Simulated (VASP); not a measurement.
Runs of VASP 6.6.1 on LiNbO3. The structure is that of space group R3c (No. 161), or close to it. The cells are those of the table. 

| cell | gap on the mesh (eV) | largest force (eV/Å) |
| --- | --- | --- |
| a = 5.643 Å, angles 55.1°, 10 atoms | (b) | 0.36 |
| a = 5.450 Å, angles 59.2°, 10 atoms | 3.28 | 0.63 |
| a = 5.576 Å, angles 56.4°, 10 atoms | 3.40 | 0.44 |
| a = 5.511 Å, angles 57.8°, 10 atoms | 3.35 | 0.53 |
| a = 5.750 Å, angles 53.0°, 10 atoms | (a) | 0.31 |

Alike in all rows: task single point; level PBE; potentials or basis VASP PAW PBE potentials, release 64 (Li_sv, Nb_sv, O); no spin polarisation; k mesh 6 × 6 × 6; cutoff (eV) 520; smearing gaussian 0.05 eV.

Problem. Fill in the values left out.

Solution. (a) 3.38; (b) 3.42.

A k mesh can miss the band edges, and the runs leave out spin-orbit coupling on Nb.

Run times: 5 timed runs behind this (PBE single point; inputs of 10 atoms) took 1.7 to 2.4 min of wall time each (median 1.8 min), on one MPI rank of Intel Xeon 6975P-C (Granite Rapids). The hosts were shared with other jobs, which can slow a run.
